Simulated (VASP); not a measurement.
Write the native input for VASP 6.6.1 that does the following.

| Item | Value |
| --- | --- |
| Task | single point |
| Functional | PBE |
| Potentials or basis | VASP PAW PBE potentials, release 64 (Hf_pv, B) |
| Cutoff | 500 eV |
| k mesh | 12 × 12 × 12 |
| Occupations | gaussian, width 0.05 eV |
| Spin | no spin polarisation |
| Dipole correction | no |
| Further INCAR settings | ALGO = Normal; EDIFF = 1e-06; NBANDS = 14 |

The structure of HfB lies in POSCAR:

```
HfB
1.0
    0.0000000000      2.3176750390      2.3176750390
    2.3176750390      0.0000000000      2.3176750390
    2.3176750390      2.3176750390      0.0000000000
Hf B
1 1
Direct
    0.5000000000      0.5000000000      0.5000000000
    0.0000000000      0.0000000000      0.0000000000
```

The input as run:

INCAR

```
SYSTEM = HfB
ALGO = Normal
EDIFF = 1E-6
ENCUT = 500
GGA = PE
GGA_COMPAT = .FALSE.
ISIF = 2
ISMEAR = 0
LASPH = .TRUE.
LCHARG = .TRUE.
LELF = .TRUE.
LREAL = .FALSE.
LVHAR = .TRUE.
LWAVE = .FALSE.
NBANDS = 14
NELM = 120
PREC = Accurate
SIGMA = 0.05
```

KPOINTS

```
k-points
0
G
  12 12 12
  0 0 0
```

Potentials or basis: VASP PAW PBE potentials, release 64 (Hf_pv, B).

Command:

```sh
$ cat potpaw_PBE.64/Hf_pv/POTCAR potpaw_PBE.64/B/POTCAR > POTCAR
$ mpirun -np 1 vasp_std > vasp.out
```

Results of the run:

* Pressure: 27.9 GPa
* Band gap on the k mesh: zero (an odd number of electrons rules out a gap without spin polarisation)

Caveat: the cell stands under pressure; spin-orbit coupling is left out, which moves the levels of the heavy elements; an odd number of electrons without spin polarisation forces a metal; a magnetic or distorted state may lie lower.

Wall time 15 s on 1 thread of Intel(R) Xeon(R) Processor (Emerald Rapids), with other jobs on the host, peak memory 0.15 GiB.
